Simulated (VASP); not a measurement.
Here is a VASP 6.6.1 calculation.

The input INCAR:

```
SYSTEM = BAs
ALGO     = Normal         ! electronic algorithm
DIPOL    = 0.5 0.5 0.333
EDIFF    = 1E-6           ! SCF threshold, eV
ENCUT    = 420            ! plane-wave cutoff, eV
GGA      = PE             ! functional
GGA_COMPAT= .False.      
IDIPOL   = 3            
ISIF     = 2              ! what is computed and relaxed
ISMEAR   = -1             ! smearing method
LASPH    = .True.         ! aspherical terms in the spheres
LCHARG   = .True.         ! write CHGCAR
LDIPOL   = .True.       
LELF     = .True.         ! ELF
LREAL    = .False.        ! projectors in reciprocal space
LVACPOTAV= .True.       
LVHAR    = .True.       
LWAVE    = .False.        ! write WAVECAR
NBANDS   = 11             ! bands
NELM     = 120            ! most SCF steps
NELMDL   = -8           
PREC     = Accurate       ! precision mode
SIGMA    = 0.02           ! smearing width, eV
```

KPOINTS

```
k-points
0
Gamma
  12 12 1
  0 0 0
```

File POSCAR:

```
BAs
1.0
    3.4666808491      0.0000000000      0.0000000000
   -1.7333404245      2.9147899827      0.0000000000
    0.0000000000      0.0000000000     24.6000000000
B As
1 1
Direct
    0.3321944571      0.6643889142      0.3333333333
    0.6678055429      0.3356110858      0.3333333333
```

Potentials or basis: VASP PAW PBE potentials, release 64 (B, As).

Launch:

```bash
$ cat potpaw_PBE.64/B/POTCAR potpaw_PBE.64/As/POTCAR > POTCAR
$ mpirun -np 1 vasp_std > vasp.out
```

Predict the band gap on the k mesh.

0.78 eV.

Estimate the largest force.

0.025 eV/Å.

Forces on the atoms (eV/Å):
```
B    0.000 -0.025  0.000
As   0.000  0.025  0.000
```

Caveat: the cell differs from its parent crystal (uniaxial x strain +3.0%); semilocal functionals underestimate gaps, and a narrow one can read as zero.

The PBE single point behind this (2 atoms in its input) needed 1.7 min (wall time) on one MPI rank of Intel Xeon 8481C. The host was shared, so the time is rough.
